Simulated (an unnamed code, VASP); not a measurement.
One calculation of CuTe, two programs

File INCAR:

```
PREC = Accurate
ENCUT = 520
EDIFF = 1E-6
ISMEAR = 0
SIGMA = 0.1
LREAL = False
LASPH = True
NELM = 100
ALGO = Normal
ISIF = 2
LWAVE = False
LCHARG = False
LDIPOL = True
IDIPOL = 3
DIPOL = 0.5 0.5 0.500
GGA = PE
NBANDS = 25
```

Contents of KPOINTS:

```
Automatic mesh
0
Gamma
  4 4 1
```

The input POSCAR:

```
CuTe
1.0
    4.1870957000      0.0000000000      0.0000000000
    0.0000000000      5.1277583000      0.0000000000
    0.0000000000      0.0000000000     17.0000000000
Cu Te
2 2
Direct
    0.0000000000      0.0600000000      0.5804231400
    0.5000000000      0.4400000000      0.5804231400
    0.0000000000      0.9400000000      0.4195768600
    0.5000000000      0.5600000000      0.4195768600
```

Input for the unnamed code:

```yaml
crystal:
  lattice:
    - [4.1870957, 0.0, 0.0]
    - [0.0, 5.1277583, 0.0]
    - [0.0, 0.0, 17.0]
  atoms:
    - { symbol: Cu, position: [0.0, 0.06, 0.58042314] }
    - { symbol: Cu, position: [0.5, 0.44, 0.58042314] }
    - { symbol: Te, position: [0.0, 0.94, 0.41957686] }
    - { symbol: Te, position: [0.5, 0.56, 0.41957686] }
  periodic: [true, true, false]
basis:
  ecutwfc: 420
kpoints:
  mp_grid: { grid: [4, 4, 1] }
hamiltonian:
  xc: pbe
scf:
  occupations: { method: gaussian, width: 0.1 }
  lower_state_search: "off"
output:
  forces: true
  stress: true
  eigenvalues: true
```

Alike in both runs: task single point; functional PBE; k mesh 4 × 4 × 1; occupations gaussian, width 0.1 eV; no spin polarisation.

|  | VASP | unnamed code |
| --- | --- | --- |
| version | VASP 6.6.1 | unnamed code |
| potentials or method | VASP PAW PBE potentials, release 64 (Cu, Te) | scalar-relativistic, plane waves, PAW |
| plane-wave cutoff (eV) | 520 | 420 |
| valence electrons in the cell | 34 | 70 |

The unnamed code gave:

- gap on the k mesh at the Fermi level (eV): none
- rms of the force components (eV/Å): 0.797

**Question.** Which values does VASP return?

**Answer.** gap on the k mesh at the Fermi level (eV): none; rms of the force components (eV/Å): 0.790.

Atom by atom the forces differ by 0.008 eV/Å (rms over components). A gap of «none» marks a metal or a gap that the smearing closes. The functional is the same, so the differences come from potentials, cutoffs and numerics. VASP's potentials hold 34 valence electrons a cell and the unnamed code's 70, so a difference there can come from the potentials and not from the codes. The unnamed code's warnings: slab cell height set.

The k mesh is coarse, so the values compare programs but aren't converged. Neither program's run includes spin-orbit coupling.

Run times:

- unnamed code: 17 s of wall time on 1 thread of an Arm Neoverse V2, started by `dft run input.yaml --threads 1 --pin off --max-ram 2560MiB --backend cpu --events-out ev --progress --plain --runs-dir out`.

Each run was timed once on a shared host, so it is rough. A time includes anything else that the run computed. The unnamed code was a development build. These times show the scale of the cost.
